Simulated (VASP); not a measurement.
Wanted: the native input for a VASP 6.6.1 run.

* Task: relaxation of the atoms
* Functional: PBE
* Dispersion: D3(BJ)
* Potentials or basis: VASP PAW PBE potentials, release 64 (Si)
* Cutoff: 520 eV
* k mesh: 2 × 2 × 2
* Occupations: fermi-dirac, width 0.05 eV
* Spin: no spin polarisation
* Dipole correction: no
* Further INCAR settings: LREAL = Auto; ALGO = Normal; EDIFF = 1e-06; IBRION = 2; EDIFFG = -0.03; NSW = 80

The structure of Si (a cell with a defect) lies in POSCAR:

```
Si
1.0
    0.0000000000      5.4300000000      5.4300000000
    5.4300000000      0.0000000000      5.4300000000
    5.4300000000      5.4300000000      0.0000000000
Si
17
Direct
    0.0000000000      0.0000000000      0.0000000000
    0.1250000000      0.1250000000      0.1250000000
    0.0000000000      0.0000000000      0.5000000000
    0.1250000000      0.1250000000      0.6250000000
    0.0000000000      0.5000000000      0.0000000000
    0.1250000000      0.6250000000      0.1250000000
    0.0000000000      0.5000000000      0.5000000000
    0.1250000000      0.6250000000      0.6250000000
    0.5000000000      0.0000000000      0.0000000000
    0.6250000000      0.1250000000      0.1250000000
    0.5000000000      0.0000000000      0.5000000000
    0.6250000000      0.1250000000      0.6250000000
    0.5000000000      0.5000000000      0.0000000000
    0.6250000000      0.6250000000      0.1250000000
    0.5000000000      0.5000000000      0.5000000000
    0.6250000000      0.6250000000      0.6250000000
    0.2542548000      0.7358569000      0.7611820000
```

The input as run:

INCAR

```
ALGO     = Normal         # electronic algorithm
EDIFF    = 1E-6           # SCF threshold, eV
EDIFFG   = -0.03          # ionic threshold
ENCUT    = 520            # plane-wave cutoff, eV
GGA      = PE             # functional
IBRION   = 2              # ionic algorithm
ISIF     = 2              # what is computed and relaxed
ISMEAR   = -1             # smearing method
IVDW     = 12             # dispersion correction
LASPH    = T              # aspherical terms in the spheres
LCHARG   = F              # write CHGCAR
LREAL    = Auto         
LWAVE    = F              # write WAVECAR
NELM     = 100            # most SCF steps
NSW      = 80             # ionic steps
PREC     = Accurate       # precision mode
SIGMA    = 0.05           # smearing width, eV
```

KPOINTS

```
k-points
0
Gamma
  2 2 2
```

Potentials or basis: VASP PAW PBE potentials, release 64 (Si).

The run is started by

```bash
$ cat potpaw_PBE.64/Si/POTCAR > POTCAR
$ mpirun -np 1 vasp_std > vasp.out
```

It gave:

```yaml
Energy_gained_by_relaxing: 9.7 meV/atom
Ionic_steps: 10
Pressure_after_relaxing: 2.4 GPa
Largest_force_after_relaxing: 0.020 eV/Å
Band_gap_on_the_k_mesh: zero (bands 34 and 35 overlap by 0.25 eV)
Dispersion_energy_per_atom: -0.332 eV
```

Caveat: the k points lie up to 0.50 Å⁻¹ apart.

Run time: 24 min on 1 thread of Oxide Virtual Turin-like Processor, with other jobs on the host, peak memory 0.5 GiB.
